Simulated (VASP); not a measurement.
A run of VASP 6.6.1:

INCAR

```
ALGO = Normal
EDIFF = 1E-6
ENCUT = 520
ISIF = 2
ISMEAR = -1
LASPH = T
LCHARG = T
LELF = T
LREAL = F
LVHAR = T
LWAVE = F
NBANDS = 16
NELM = 60
PREC = Accurate
SIGMA = 0.1
```

File KPOINTS:

```
k-points
0
Gamma
  8 8 11
```

File POSCAR:

```
Te
1.0
    5.4633813604      0.0000000000      0.0000000000
   -2.7316906802      4.7314270487      0.0000000000
    0.0000000000      0.0000000000      3.2663345415
Te
3
Direct
    1.0000000000      0.0000000000      0.0000000000
    0.3333333333      0.6666666667      0.5000000000
    0.6666666667      0.3333333333      0.5000000000
```

Potentials or basis: VASP PAW LDA potentials, release 64 (Te).

Command:

```bash
$ cat potpaw_LDA.64/Te/POTCAR > POTCAR
$ mpirun -np 1 vasp_std > vasp.out
```

Hardware: 1 thread of Intel(R) Xeon(R) 6975P-C (Granite Rapids) (shared host).

Q: Estimate the wall time of this run.

A: Wall time 25 s on 1 thread of Intel(R) Xeon(R) 6975P-C (Granite Rapids) (shared host), peak memory 0.2 GiB. Counts: scf iterations 12, k points 60.
